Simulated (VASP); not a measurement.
# Nb (Fd-3m) in VASP: single point with PBE

Aim: the single point of Nb with PBE.

All numbers are computed with VASP 6.6.1; they aren't measurements. Logs are shortened: lines on timing, memory, paths and dates and some standing lists are left out, and cuts for length are marked.

## Step 1: The cell of the first run

Symmetry: Fd-3m, No. 227, cubic system. The conventional cell has a = 5.912 Å, b = 5.912 Å, c = 5.912 Å, α = 90.00°, β = 90.00°, γ = 90.00°. Within 3.4 Å of Nb (site symmetry -43m) lie 4 Nb at 2.56 Å.

This isn't the form of Nb at room conditions, which is bcc.

## Step 2: Single point, PBE

The input, INCAR:

```
SYSTEM = Nb
PREC     = Accurate       ! precision mode
ENCUT    = 520            ! plane-wave cutoff, eV
EDIFF    = 1E-6           ! SCF threshold, eV
ISMEAR   = -1             ! smearing method
SIGMA    = 0.06122561905347299 ! smearing width, eV
LREAL    = .False.        ! projectors in reciprocal space
LASPH    = .True.         ! aspherical terms in the spheres
NELM     = 60             ! most SCF steps
ALGO     = Fast           ! electronic algorithm
ISIF     = 2              ! what is computed and relaxed
LWAVE    = .False.        ! write WAVECAR
LCHARG   = .False.        ! write CHGCAR
GGA      = PE             ! functional
NBANDS   = 20             ! bands
```

The input, KPOINTS:

```
Automatic mesh
0
Gamma
  32 32 32
  0 0 0
```

The input, POSCAR:

```
Nb
1.0
    0.0000000000      2.9557762912      2.9557762912
    2.9557762912      0.0000000000      2.9557762912
    2.9557762912      2.9557762912      0.0000000000
Nb
2
Direct
    0.0000000000      0.0000000000      0.0000000000
    0.2500000000      0.2500000000      0.2500000000
```

Potentials or basis: VASP PAW PBE potentials, release 64 (Nb_sv).

Launch:

```
$ cat potpaw_PBE.64/Nb_sv/POTCAR > POTCAR
$ mpirun -np 1 vasp_std > vasp.out
```

OUTCAR:

```text
SYSTEM = Nb
   PREC = Accurate
   ENCUT = 520
   EDIFF = 1E-6
   ISMEAR = -1
   LREAL = .False.
   LASPH = .True.
   NELM = 60
   ISIF = 2
   GGA = PE

 ion  position               nearest neighbor table
   1  0.000  0.000  0.000-   2 2.56   2 2.56   2 2.56   2 2.56
   2  0.250  0.250  0.250-   1 2.56   1 2.56   1 2.56   1 2.56

  LATTYP: Found a face centered cubic cell.
 ALAT       =     5.9115525824

  Lattice vectors:

 A1 = (   0.0000000000,   2.9557762912,   2.9557762912)
 A2 = (   2.9557762912,   0.0000000000,   2.9557762912)
 A3 = (   2.9557762912,   2.9557762912,   0.0000000000)

Analysis of symmetry for initial positions (statically):
=====================================================================
 Subroutine PRICEL returns:
 Original cell was already a primitive cell.

 Routine SETGRP: Setting up the symmetry group for a
 face centered cubic supercell.

 Subroutine GETGRP returns: Found 48 space group operations
 (whereof 24 operations were pure point group operations)
 out of a pool of 48 trial point group operations.

The static configuration has the point symmetry T_d .
 The point group associated with its full space group is O_h .

Analysis of symmetry for dynamics (positions and initial velocities):
=====================================================================
 Subroutine PRICEL returns:
 Original cell was already a primitive cell.

 Routine SETGRP: Setting up the symmetry group for a
 face centered cubic supercell.

 Subroutine GETGRP returns: Found 48 space group operations
 (whereof 24 operations were pure point group operations)
 out of a pool of 48 trial point group operations.

The dynamic configuration has the point symmetry T_d .
 The point group associated with its full space group is O_h .

 Subroutine INISYM returns: Found 48 space group operations
 (whereof 24 operations are pure point group operations),
 and found     1 'primitive' translations

----------------------------------------------------------------------------------------

                                     Primitive cell

  volume of cell :      51.6470

  direct lattice vectors                    reciprocal lattice vectors
     0.000000000  2.955776291  2.955776291    -0.169160299  0.169160299  0.169160299
     2.955776291  0.000000000  2.955776291     0.169160299 -0.169160299  0.169160299
     2.955776291  2.955776291  0.000000000     0.169160299  0.169160299 -0.169160299

  length of vectors
     4.180098918  4.180098918  4.180098918     0.292994232  0.292994232  0.292994232

  position of ions in fractional coordinates (direct lattice)
     0.000000000  0.000000000  0.000000000
     0.250000000  0.250000000  0.250000000

  ion indices of the primitive-cell ions
   primitive index   ion index
                 1           1
                 2           2

----------------------------------------------------------------------------------------

 KPOINTS: Automatic mesh

Automatic generation of k-mesh.
 Grid dimensions read from file:
 generate k-points for:   32   32   32

 Generating k-lattice:

  Cartesian coordinates                     Fractional coordinates (reciprocal lattice)
    -0.005286259  0.005286259  0.005286259     0.031250000  0.000000000  0.000000000
     0.005286259 -0.005286259  0.005286259     0.000000000  0.031250000  0.000000000
     0.005286259  0.005286259 -0.005286259     0.000000000  0.000000000  0.031250000

  Length of vectors
     0.009156070  0.009156070  0.009156070

  Shift w.r.t. Gamma in fractional coordinates (k-lattice)
     0.000000000  0.000000000  0.000000000

 Subroutine IBZKPT returns following result:
 ===========================================

 Found    897 irreducible k-points:

 Following reciprocal coordinates:
            Coordinates               Weight
  0.000000  0.000000  0.000000      1.000000
  0.031250  0.000000  0.000000      8.000000
  0.062500  0.000000  0.000000      8.000000
  0.093750  0.000000  0.000000      8.000000
  0.125000  0.000000  0.000000      8.000000
  0.156250  0.000000  0.000000      8.000000
[... 16 lines left out ...]
  0.187500  0.031250  0.000000     24.000000
  0.218750  0.031250  0.000000     24.000000
 [... further k-points ...]
   k-points           NKPTS =    897   k-points in BZ     NKDIM =    897   number of bands    NBANDS=     20
   number of dos      NEDOS =    301   number of ions     NIONS =      2
   total plane-waves  NPLWV =  32768
   dimension x,y,z NGX =    32 NGY =   32 NGZ =   32
   dimension x,y,z NGXF=    64 NGYF=   64 NGZF=   64
   ions per type =               2
   NGX,Y,Z   is equivalent  to a cutoff of  12.73, 12.73, 12.73 a.u.
   NGXF,Y,Z  is equivalent  to a cutoff of  25.45, 25.45, 25.45 a.u.
 SYSTEM =  Nb
   PREC   = accura    normal or accurate (medium, high low for compatibility)
   ISTART =      0    job   : 0-new  1-cont  2-samecut
   ICHARG =      2    charge: 1-file 2-atom 10-const
   ISPIN  =      1    spin polarized calculation?
   LNONCOLLINEAR =      F non collinear calculations
   LSORBIT =      F    spin-orbit coupling
   LASPH  =      T    aspherical Exc in radial PAW
   ENCUT  =  520.0 eV  38.22 Ry    6.18 a.u.   7.77  7.77  7.77*2*pi/ulx,y,z
   NELM   =     60;   NELMIN=  2; NELMDL= -5     # of ELM steps
   EDIFF  = 0.1E-05   stopping-criterion for ELM
   LREAL  =      F    real-space projection
   EDIFFG = 0.1E-04   stopping-criterion for IOM
   NSW    =      0    number of steps for IOM
   IBRION =     -1    ionic relax: 0-MD 1-quasi-New 2-CG
   NFREE  =      0    steps in history (QN), initial steepest desc. (CG)
   ISIF   =      2    stress and relaxation
   ISYM   =      2    0-nonsym 1-usesym 2-fastsym
   POTIM  = 0.5000    time-step for ionic-motion
   TEBEG  =    0.0;   TEEND  =   0.0 temperature during run
   PSTRESS=    0.0 pullay stress
   NELECT =      26.0000    total number of electrons
   NUPDOWN=      -1.0000    fix difference up-down
   EMIN   =  10.00;   EMAX   =-10.00  energy-range for DOS
   EFERMI =   0.00;   METHOD = LEGACY
   ISMEAR =    -1;   SIGMA  =   0.06  broadening in eV -4-tet -1-fermi 0-gaus
   EFERMI_NEDOS =   21; number of points for ismear=-14 and -15
   IALGO  =     68    algorithm
   IMIX   =      4    mixing-type and parameters
     AMIX     =   0.40;   BMIX     =  1.00
     AMIX_MAG =   1.60;   BMIX_MAG =  1.00
  volume/ion in A,a.u.               =      25.82       174.27
  Fermi-wavevector in a.u.,A,eV,Ry     =   1.302320  2.461028 23.075991  1.696037
  Thomas-Fermi vector in A             =   2.433396
   LORBIT       =      0    0 simple, 1 ext, 2 COOP (PROOUT), +10 PAW based schemes
   GGA     = PE    functional components
   LHFCALC =     F    Hartree Fock is set to
   AEXX    =    0.0000 exact exchange contribution
   IVDW    =     0    specifies the selected vdW correction
   LEPSILON=     F    determine dielectric tensor
   LRPA    =     F    only Hartree local field effects (RPA)
 non-spin polarized calculation
 RMM-DIIS sequential band-by-band and
  energy-cutoff  :      520.00
  volume of cell :       51.65
 maximum number of plane-waves:      1411
   NGX = 15   NGY = 15   NGZ = 15

 number of electron      26.0000002 magnetization

 Free energy of the ion-electron system (eV)
  ---------------------------------------------------
  ext. energy  EPLUGINS =         0.00000000
  ---------------------------------------------------
  free energy    TOTEN  =       -15.37517325 eV

  energy without entropy =      -15.33190477  energy(sigma->0) =      -15.35353901

 E-fermi :   6.6987     XC(G=0): -10.3163

 val. band max:        6.6975226173   @ k =   0.4375   0.1250   0.0625
 cond. band min:       6.6989401963   @ k =   0.4375   0.1250   0.0312
 fundamental gap:      0.0014175790
 Fermi energy:         6.6987287244

 k-point     1 :       0.0000    0.0000    0.0000
  band No.  band energies     occupation
      1     -47.8059      2.00000
      2     -47.1264      2.00000
      3     -24.1999      2.00000
      4     -24.1999      2.00000
      5     -24.1999      2.00000
      6     -23.0861      2.00000
[... 12 lines left out ...]
     19      11.9136      0.00000
     20      17.1963      0.00000

 k-point     2 :       0.0312    0.0000    0.0000
  band No.  band energies     occupation
      1     -47.8047      2.00000
      2     -47.1277      2.00000
      3     -24.2013      2.00000
      4     -24.2013      2.00000
      5     -24.1999      2.00000
      6     -23.0861      2.00000
[... 12 lines left out ...]
     19      11.9109      0.00000
     20      17.0815      0.00000

 k-point     3 :       0.0625    0.0000    0.0000
  band No.  band energies     occupation
      1     -47.8012      2.00000
      2     -47.1315      2.00000
      3     -24.2056      2.00000
      4     -24.2056      2.00000
      5     -24.1997      2.00000
      6     -23.0863      2.00000
[... 12 lines left out ...]
     19      11.9026      0.00000
     20      16.8607      0.00000

 k-point     4 :       0.0938    0.0000    0.0000
  band No.  band energies     occupation
      1     -47.7953      2.00000
      2     -47.1377      2.00000
      3     -24.2124      2.00000
      4     -24.2124      2.00000
      5     -24.1996      2.00000
      6     -23.0865      2.00000
[... 12 lines left out ...]
     19      11.8882      0.00000
     20      16.6446      0.00000

 k-point     5 :       0.1250    0.0000    0.0000
  band No.  band energies     occupation
      1     -47.7873      2.00000
      2     -47.1463      2.00000
      3     -24.2214      2.00000
      4     -24.2214      2.00000
      5     -24.1994      2.00000
      6     -23.0868      2.00000
[... 12 lines left out ...]
     19      11.8672      0.00000
     20      16.4565      0.00000

 k-point     6 :       0.1562    0.0000    0.0000
  band No.  band energies     occupation
      1     -47.7772      2.00000
      2     -47.1571      2.00000
      3     -24.2321      2.00000
      4     -24.2321      2.00000
      5     -24.1993      2.00000
      6     -23.0869      2.00000
[... 12 lines left out ...]
     19      11.8386      0.00000
     20      16.3055      0.00000

 k-point     7 :       0.1875    0.0000    0.0000
  band No.  band energies     occupation
      1     -47.7653      2.00000
      2     -47.1698      2.00000
      3     -24.2441      2.00000
      4     -24.2441      2.00000
      5     -24.1992      2.00000
      6     -23.0870      2.00000
[... 12 lines left out ...]
     19      11.8013      0.00000
     20      16.1954      0.00000
[... 277 lines left out ...]
 k-point    20 :       0.0938    0.0312    0.0000
  band No.  band energies     occupation
      1     -47.7965      2.00000
      2     -47.1365      2.00000
      3     -24.2147      2.00000
      4     -24.2129      2.00000
      5     -24.1938      2.00000
      6     -23.0926      2.00000
[... 12 lines left out ...]
     19      11.9474      0.00000
     20      16.6789      0.00000

 k-point    21 :       0.1250    0.0312    0.0000
  band No.  band energies     occupation
      1     -47.7892      2.00000
      2     -47.1443      2.00000
      3     -24.2240      2.00000
      4     -24.2208      2.00000
      5     -24.1930      2.00000
      6     -23.0935      2.00000
[... 12 lines left out ...]
     19      11.9448      0.00000
     20      16.4939      0.00000

 k-point    22 :       0.1562    0.0312    0.0000
  band No.  band energies     occupation
      1     -47.7798      2.00000
      2     -47.1544      2.00000
      3     -24.2349      2.00000
      4     -24.2306      2.00000
      5     -24.1923      2.00000
      6     -23.0941      2.00000
[... 12 lines left out ...]
     19      11.9335      0.00000
     20      16.3396      0.00000

 k-point    23 :       0.1875    0.0312    0.0000
  band No.  band energies     occupation
      1     -47.7685      2.00000
      2     -47.1665      2.00000
      3     -24.2470      2.00000
      4     -24.2420      2.00000
      5     -24.1917      2.00000
      6     -23.0946      2.00000
[... 12 lines left out ...]
     19      11.9123      0.00000
     20      16.2167      0.00000

 k-point    24 :       0.2188    0.0312    0.0000
  band No.  band energies     occupation
      1     -47.7554      2.00000
      2     -47.1803      2.00000
      3     -24.2599      2.00000
      4     -24.2544      2.00000
      5     -24.1912      2.00000
      6     -23.0949      2.00000
[... 12 lines left out ...]
     19      11.8799      0.00000
     20      16.1982      0.00000

 [... further k-points ...]

------------------------ aborting loop because EDIFF is reached ----------------------------------------

  FORCE on cell =-STRESS in cart. coord.  units (eV):
  Direction    XX          YY          ZZ          XY          YZ          ZX
  --------------------------------------------------------------------------------------
  -------------------------------------------------------------------------------------
  Total       -0.0491293     -0.0491293     -0.0491293      0.0000000     -0.0000000      0.0000000
  in kB       -1.5240741     -1.5240741     -1.5240741      0.0000000     -0.0000000      0.0000000
  external PRESSURE =      -1.5240741 kB  Pullay stress =       0.0000000 kB

 VOLUME and BASIS-vectors are now :
 -----------------------------------------------------------------------------
  energy-cutoff  :      520.00
  volume of cell :       51.65
      direct lattice vectors                 reciprocal lattice vectors
     0.000000000  2.955776291  2.955776291    -0.169160299  0.169160299  0.169160299
     2.955776291  0.000000000  2.955776291     0.169160299 -0.169160299  0.169160299
     2.955776291  2.955776291  0.000000000     0.169160299  0.169160299 -0.169160299

 POSITION                                       TOTAL-FORCE (eV/Angst)
 -----------------------------------------------------------------------------------
      0.00000      0.00000      0.00000        -0.000000     -0.000000     -0.000000
      1.47789      1.47789      1.47789         0.000000      0.000000      0.000000
 -----------------------------------------------------------------------------------
    total drift:                               -0.000000      0.000000      0.000000

  FREE ENERGIE OF THE ION-ELECTRON SYSTEM (eV)
  ---------------------------------------------------
  free  energy   TOTEN  =       -15.3751732496 eV

  energy  without entropy=      -15.3319047719  energy(sigma->0) =      -15.35353901
```

Run time: 28 min. Hardware: 1 thread of Intel Xeon Platinum 8259CL at 2.50GHz (Skylake/Cascade Lake), shared host; peak memory 0.77 GiB.

Results:

```yaml
Free_energy: -15.3752 eV
Pressure: -0.2 GPa
Band_gap_on_the_k_mesh: zero (bands 13 and 14 overlap by 1.44 eV)
```
